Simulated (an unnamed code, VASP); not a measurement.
**One calculation of AlN, two programs**

The input INCAR:

```
SYSTEM = AlN
  ALGO = Normal
  EDIFF = 1E-6
  ENCUT = 520
  GGA = CA
  ISIF = 2
  ISMEAR = 0
  LASPH = .True.
  LCHARG = .False.
  LREAL = .False.
  LWAVE = .False.
  NBANDS = 16
  NELM = 100
  PREC = Accurate
  SIGMA = 0.01
```

Contents of KPOINTS:

```
k-points
0
Gamma
  9 9 6
  0 0 0
```

The input POSCAR:

```
AlN
1.0
    3.1135756528      0.0000000000      0.0000000000
   -1.5567878264      2.6964356119      0.0000000000
    0.0000000000      0.0000000000      4.9831268775
Al N
2 2
Direct
    0.3333333333      0.6666666667     -0.0590000000
    0.6666666667      0.3333333333      0.4410000000
    0.3333333333      0.6666666667      0.4410000000
    0.6666666667      0.3333333333      0.9410000000
```

Input for the unnamed code:

```yaml
crystal:
  lattice:
    - [3.1135756528, 0.0, 0.0]
    - [-1.5567878264, 2.6964356119, 0.0]
    - [0.0, 0.0, 4.9831268775]
  atoms:
    - { symbol: Al, position: [0.3333333333, 0.6666666667, -0.059] }
    - { symbol: Al, position: [0.6666666667, 0.3333333333, 0.441] }
    - { symbol: "N", position: [0.3333333333, 0.6666666667, 0.441] }
    - { symbol: "N", position: [0.6666666667, 0.3333333333, 0.941] }
basis:
  ecutwfc: 420
  xc_grid: 2
kpoints:
  mp_grid: { grid: [9, 9, 6] }
hamiltonian:
  xc: lda
  pseudopotentials: { kind: paw, paw: { folder: soft_1 } }
scf:
  occupations: { method: fixed }
output:
  forces: true
  stress: true
  eigenvalues: true
  polarization: {}
```

Change from the starting cell: polar distortion scaled by 0.00.

Alike in both runs: task single point; functional LDA; k mesh 9 × 9 × 6; no spin polarisation.

|  | VASP | unnamed code |
| --- | --- | --- |
| version | VASP 6.6.1 | unnamed code |
| potentials or method | VASP PAW LDA potentials, release 64 (Al, N), cutoff 520 eV | scalar-relativistic, plane waves, PAW |
| occupations | gaussian, width 0.01 eV | fixed |
| valence electrons in the cell | 16 | 16 |

```tsv
	VASP	unnamed code	unnamed code less VASP
gap on the k mesh at the Fermi level (eV)	2.73	2.72	-0.010
least direct gap on the mesh (eV)	2.73	2.72	-0.010
pressure (GPa)	4.2	3.4	-0.75
traceless stress, the component that is largest in VASP (GPa)	-18.71	-17.89	+0.823
```

LDA's correlation is that of Perdew and Zunger in VASP and of Perdew and Wang (1992) in the unnamed code.

Run times:

|  | unnamed code | VASP |
| --- | --- | --- |
| wall time | 1.2 s | not given |
| run on | 4 threads | 1 core |
| processor | Intel Xeon Platinum 8488C (Sapphire Rapids) | Intel Xeon Platinum 8488C (Sapphire Rapids) |
| launch command | `dft run input.yaml --threads 4 --pin off --max-ram 10240MiB --backend cpu --events-out ev --progress --plain --runs-dir out` | `mpirun -np 1 vasp_std > vasp.out` |

Each time is that of a single run on a host shared with other jobs, which can slow it. A run may also have computed things that aren't shown. The unnamed code was a development build.
